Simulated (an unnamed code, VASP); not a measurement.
Pd in VASP and in the unnamed code

```
Pd
1.0
     2.69936    0.00000    0.00000
    -1.34968    2.33771    0.00000
     0.00000    0.00000    4.51145
Pd
2
Direct
  0.33333 0.66667 0.25000
  0.66667 0.33333 0.75000
```

Alike in both runs: functional LDA; k mesh 13 × 13 × 7; occupations fermi-dirac, width 0.1 eV; no spin polarisation.

The unnamed code relaxed the structure, and its values are those at the end. VASP's run is a single point on that final structure, the one shown.

|  | VASP | unnamed code |
| --- | --- | --- |
| version | VASP 6.6.1 | unnamed code |
| potentials or method | VASP PAW LDA potentials, release 64 (Pd), cutoff 520 eV | plane waves (420 eV) with PAW, scalar-relativistic |
| valence electrons in the cell | 20 | 36 |

```tsv
	VASP	unnamed code	unnamed code less VASP
pressure (GPa)	0.3	0.0	-0.27
```

LDA's correlation is that of Perdew and Zunger in VASP and of Perdew and Wang (1992) in the unnamed code. VASP's potentials hold 20 valence electrons a cell and the unnamed code's 36, so a difference there can come from the potentials and not from the codes.

Cost of the runs:

- unnamed code: 4.4 s of wall time on 2 threads of an Intel Xeon 6975P-C (Granite Rapids), started by `dft run input.yaml --threads 2 --pin off --max-ram 5120MiB --backend cpu --events-out ev --progress --plain --runs-dir out`.

Each run was timed once on a host shared with other jobs, which can slow it. The unnamed code's time covers its whole relaxation, of 6 steps. The unnamed code was a development build. These times show the scale of the cost.
